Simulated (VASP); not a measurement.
Write the native input for VASP 6.6.1 that does the following.

```yaml
Task: single point
Functional: PBEsol
Potentials_or_basis: VASP PAW PBE potentials, release 64 (Mn_pv, S)
Cutoff: 500 eV
k_mesh: 6 × 3 × 3
Occupations: fermi-dirac, width 0.03 eV
Spin: no spin polarisation
Hubbard_terms: Mn d U = 6.1 eV
Dipole_correction: no
Further_INCAR_settings: ALGO = Normal; EDIFF = 1e-06; NBANDS = 48
```

The structure of MnS lies in POSCAR:

```
MnS
1.0
    3.9760013000      0.0000000000      0.0000000000
   -3.9760013000      6.8866362600      0.0000000000
    0.0000000000      0.0000000000      6.4320000000
Mn S
4 4
Direct
    0.3333333300      0.3333333300      0.0000000000
    0.3333333300      0.8333333300      0.0000000000
    0.6666666700      0.1666666700      0.5000000000
    0.6666666700      0.6666666700      0.5000000000
    0.3333333300      0.3333333300      0.3850000000
    0.3333333300      0.8333333300      0.3850000000
    0.6666666700      0.1666666700      0.8850000000
    0.6666666700      0.6666666700      0.8850000000
```

One way to write it, as run:

INCAR

```
PREC = Accurate ; ENCUT = 500
EDIFF = 1E-6 ; ISMEAR = -1
SIGMA = 0.03 ; LREAL = False
LASPH = True ; NELM = 200
ALGO = Normal ; ISIF = 2
LWAVE = False ; LCHARG = True
LMAXMIX = 4 ; LDAU = True
LDAUTYPE = 2 ; LDAUL = 2 -1
LDAUU = 6.1 0 ; LDAUJ = 0 0
LDAUPRINT = 1 ; GGA = PS
LELF = True ; LVHAR = True
NBANDS = 48 ; GGA_COMPAT = False
```

KPOINTS

```
regular mesh
0
Gamma
  6 3 3
```

Potentials or basis: VASP PAW PBE potentials, release 64 (Mn_pv, S).

Run with:

```console
$ cat potpaw_PBE.64/Mn_pv/POTCAR potpaw_PBE.64/S/POTCAR > POTCAR
$ mpirun -np 1 vasp_std > vasp.out
```

Results of the run:

The pressure is -13.6 GPa and the largest force is 0.314 eV/Å. The band gap on the k mesh is zero (bands 38 and 39 overlap by 0.73 eV).

Caveat: the cell stands under tension; the PAW data sets were made with another functional, which shifts forces and pressure a little; the run has no spin polarisation; U without spin polarisation on a metal has little footing.

Wall time 5.9 min on 1 thread of Intel Xeon 8481C (shared host), peak memory 0.33 GiB.
